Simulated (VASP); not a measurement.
Set up this calculation in VASP 6.6.1, as the native input.

- Task: single point
- Functional: PBE
- Potentials or basis: VASP PAW PBE potentials, release 64 (C)
- Cutoff: 520 eV
- k mesh: 15 × 15 × 1
- Occupations: methfessel-paxton, width 0.2 eV
- Spin: no spin polarisation
- Dipole correction: yes
- Further INCAR settings: ALGO = Normal; EDIFF = 1e-06; NBANDS = 26

The structure of C lies in POSCAR:

```
C
1.0
    2.4665086558      0.0000000000      0.0000000000
   -1.2332543279      2.1360591546      0.0000000000
    0.0000000000      0.0000000000     58.6655500286
C
8
Direct
    0.0000000000      0.0000000000      0.1278433424
    0.6666666667      0.3333333333      0.1278461324
    0.0000000000      0.0000000000      0.4625115000
    0.3333333333      0.6666666667      0.4625087099
    0.0000000000      0.0000000000      0.5374885000
    0.6666666667      0.3333333333      0.5374912901
    0.0000000000      0.0000000000      0.8721566576
    0.3333333333      0.6666666667      0.8721538676
```

The input as run:

INCAR

```
PREC = Accurate
ENCUT = 520
EDIFF = 1E-6
ISMEAR = 1
SIGMA = 0.2
LREAL = F
LASPH = T
NELM = 60
ALGO = Normal
ISIF = 2
LWAVE = F
LCHARG = T
LDIPOL = T
IDIPOL = 3
DIPOL = 0.5 0.5 0.500
GGA = PE
LELF = T
LVHAR = T
LVACPOTAV = T
NBANDS = 26
```

KPOINTS

```
Automatic mesh
0
Gamma
  15 15 1
```

Potentials or basis: VASP PAW PBE potentials, release 64 (C).

Launch:

```bash
$ cat potpaw_PBE.64/C/POTCAR > POTCAR
$ mpirun -np 1 vasp_std > vasp.out
```

Results of the run:

The band gap on the k mesh is zero (filled and empty bands touch).

It took 5.8 min on 1 thread of Intel(R) Xeon(R) Platinum 8259CL CPU @ 2.50GHz (Skylake/Cascade Lake) (shared host), peak memory 0.44 GiB.
